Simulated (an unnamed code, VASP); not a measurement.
One calculation of TiAl3, two programs

```
CELL_PARAMETERS angstrom
-1.92267 1.92267 4.31140
1.92267 -1.92267 4.31140
1.92267 1.92267 -4.31140
ATOMIC_POSITIONS crystal
Ti 0.00378 0.00378 0.00000
Al 0.49304 0.49304 0.00000
Al 0.75013 0.25013 0.50000
Al 0.25013 0.75013 0.50000
```

Change from the starting cell: mode 4 (195.7 1/cm) frozen in, largest displacement -0.060 Å.

Alike in both runs: task single point; functional PBE; k mesh 18 × 18 × 18; occupations gaussian, width 0.15 eV; no spin polarisation.

|  | VASP | unnamed code |
| --- | --- | --- |
| version | VASP 6.6.1 | unnamed code |
| potentials or method | VASP PAW PBE potentials, release 64 (Ti_sv, Al) | scalar-relativistic, plane waves, PAW |
| plane-wave cutoff (eV) | 520 | 420 |
| valence electrons in the cell | 21 | 21 |

VASP gave:

- gap on the k mesh at the Fermi level (eV): none
- pressure (GPa): 0.0
- traceless stress, the component that is largest in VASP (GPa): -0.05
- rms of the force components (eV/Å): 0.092

**Question.** What did the unnamed code give for the same quantities?

**Answer.** gap on the k mesh at the Fermi level (eV): none; pressure (GPa): 0.1; traceless stress, the component that is largest in VASP (GPa): -0.05; rms of the force components (eV/Å): 0.092.

Atom by atom the forces differ by 0.000 eV/Å (rms over components). A gap of «none» marks a metal or a gap that the smearing closes.

Time and hardware:

- unnamed code: 29 s of wall time on 2 threads of an Arm Neoverse V1, started by `dft run input.yaml --threads 2 --pin off --max-ram 5120MiB --backend cpu --events-out ev --progress --plain --runs-dir out`.

Each time is that of a single run on a shared host, so it is rough. A run may also have computed things that aren't shown. The unnamed code was a development build.
